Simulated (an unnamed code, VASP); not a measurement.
**HF in VASP and in the unnamed code**

File INCAR:

```
SYSTEM = HF
ALGO = Normal
EDIFF = 1E-6
ENCUT = 600
GGA = PE
GGA_COMPAT = .FALSE.
ISIF = 2
ISMEAR = 0
LASPH = .TRUE.
LCHARG = .FALSE.
LREAL = .FALSE.
LWAVE = .FALSE.
NBANDS = 26
NELM = 120
PREC = Accurate
SIGMA = 0.1
```

The input KPOINTS:

```
k-points
0
G
  10 6 6
  0 0 0
```

POSCAR

```
HF
1.0
    0.0000000000     -2.3135535531      0.0000000000
   -4.6271071062      0.0000000000      0.0000000000
    0.0000000000      0.0000000000     -4.6271071062
H F
4 4
Direct
    0.5000000000      0.7500000000      0.7500000000
    0.5000000000      0.7500000000      0.2500000000
    0.5000000000      0.2500000000      0.7500000000
    0.5000000000      0.2500000000      0.2500000000
    0.0000000000      0.0000000000      0.0000000000
    0.0000000000      0.0000000000      0.5000000000
    0.0000000000      0.5000000000      0.0000000000
    0.0000000000      0.5000000000      0.5000000000
```

Input for the unnamed code:

```yaml
crystal:
  lattice:
    - [0.0, -2.3135535531, 0.0]
    - [-4.6271071062, 0.0, 0.0]
    - [0.0, 0.0, -4.6271071062]
  atoms:
    - { symbol: H, position: [0.5, 0.75, 0.75] }
    - { symbol: H, position: [0.5, 0.75, 0.25] }
    - { symbol: H, position: [0.5, 0.25, 0.75] }
    - { symbol: H, position: [0.5, 0.25, 0.25] }
    - { symbol: F, position: [0.0, 0.0, 0.0] }
    - { symbol: F, position: [0.0, 0.0, 0.5] }
    - { symbol: F, position: [0.0, 0.5, 0.0] }
    - { symbol: F, position: [0.0, 0.5, 0.5] }
basis:
  ecutwfc: 420
kpoints:
  mp_grid: { grid: [10, 6, 6] }
hamiltonian:
  xc: pbe
scf:
  occupations: { method: gaussian, width: 0.1 }
output:
  forces: true
  stress: true
  eigenvalues: true
```

Alike in both runs: task single point; functional PBE; k mesh 10 × 6 × 6; occupations gaussian, width 0.1 eV; no spin polarisation.

```csv
,VASP,unnamed code
version,VASP 6.6.1,unnamed code
potentials or method,"VASP PAW PBE potentials, release 64 (H, F)","scalar-relativistic, plane waves, PAW"
plane-wave cutoff (eV),600,420
valence electrons in the cell,32,32
```

|  | VASP | unnamed code | unnamed code less VASP |
| --- | --- | --- | --- |
| gap on the k mesh at the Fermi level (eV) | none | none | - |
| pressure (GPa) | -0.6 | 0.0 | +0.53 |

A gap of «none» marks a metal or a gap that the smearing closes. With one functional, cell and mesh, what is left measures potentials, basis and numerics.

Run times:

- unnamed code: 3 s of wall time on 1 thread of an Arm Neoverse V1, started by `dft run input.yaml --threads 1 --pin off --max-ram 2560MiB --backend cpu --events-out ev --progress --plain --runs-dir out`.

Each time is that of a single run on a host shared with other jobs, which can slow it. A time includes anything else that the run computed. The unnamed code was a development build. These times show the scale of the cost.
